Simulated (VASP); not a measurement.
Set up this calculation in VASP 6.6.1, as the native input.

- Task: single point
- Functional: PBE
- Potentials or basis: VASP PAW PBE potentials, release 64 (Ge_d)
- Cutoff: 410 eV
- k mesh: 12 × 12 × 12
- Occupations: gaussian, width 0.1 eV
- Spin: no spin polarisation
- Dipole correction: no
- k mesh for the DOS: 18 × 18 × 18
- Occupations for the DOS: tetrahedron
- Further INCAR settings: ALGO = Normal; EDIFF = 1e-06; NBANDS = 21

The system is Ge.

```
CELL_PARAMETERS angstrom
0.00000 2.88078 2.88078
2.88078 0.00000 2.88078
2.88078 2.88078 0.00000
ATOMIC_POSITIONS crystal
Ge 0.00000 0.00000 0.00000
Ge 0.25000 0.25000 0.25000
```

The input as run:

POSCAR

```
Ge
1.0
    0.0000000000      2.8807770177      2.8807770177
    2.8807770177      0.0000000000      2.8807770177
    2.8807770177      2.8807770177      0.0000000000
Ge
2
Direct
    0.0000000000      0.0000000000      0.0000000000
    0.2500000000      0.2500000000      0.2500000000
```

INCAR.step1

```
  ALGO = Normal
  EDIFF = 1E-6
  ENCUT = 410
  GGA = PE
  GGA_COMPAT = False
  ISIF = 2
  ISMEAR = 0
  LASPH = True
  LCHARG = True
  LORBIT = 11
  LREAL = False
  LWAVE = False
  NBANDS = 21
  NEDOS = 2001
  NELM = 120
  PREC = Accurate
  SIGMA = 0.1
```

KPOINTS.step1

```
k-points
0
Gamma
  12 12 12
```

INCAR.step2

```
  ALGO = Normal
  EDIFF = 1E-6
  ENCUT = 410
  GGA = PE
  GGA_COMPAT = False
  ICHARG = 11
  ISIF = 2
  ISMEAR = -5
  LASPH = True
  LCHARG = False
  LORBIT = 10
  LREAL = False
  LWAVE = False
  NBANDS = 21
  NEDOS = 2001
  NELM = 120
  PREC = Accurate
  SIGMA = 0.1
```

KPOINTS.step2

```
k-points
0
Gamma
  18 18 18
```

Potentials or basis: VASP PAW PBE potentials, release 64 (Ge_d).

Launch:

```bash
$ cat potpaw_PBE.64/Ge_d/POTCAR > POTCAR
$ cp INCAR.step1 INCAR
$ cp KPOINTS.step1 KPOINTS
$ mpirun -np 1 vasp_std > vasp.out
$ cp INCAR.step2 INCAR
$ cp KPOINTS.step2 KPOINTS
$ mpirun -np 1 vasp_std > vasp.out
```

It gave:

```
Valence electrons inside the program's atomic spheres : Ge 12.36
```

It took 110 s on 1 thread of Intel Xeon 8481C, with other jobs on the host, peak memory 0.23 GiB.
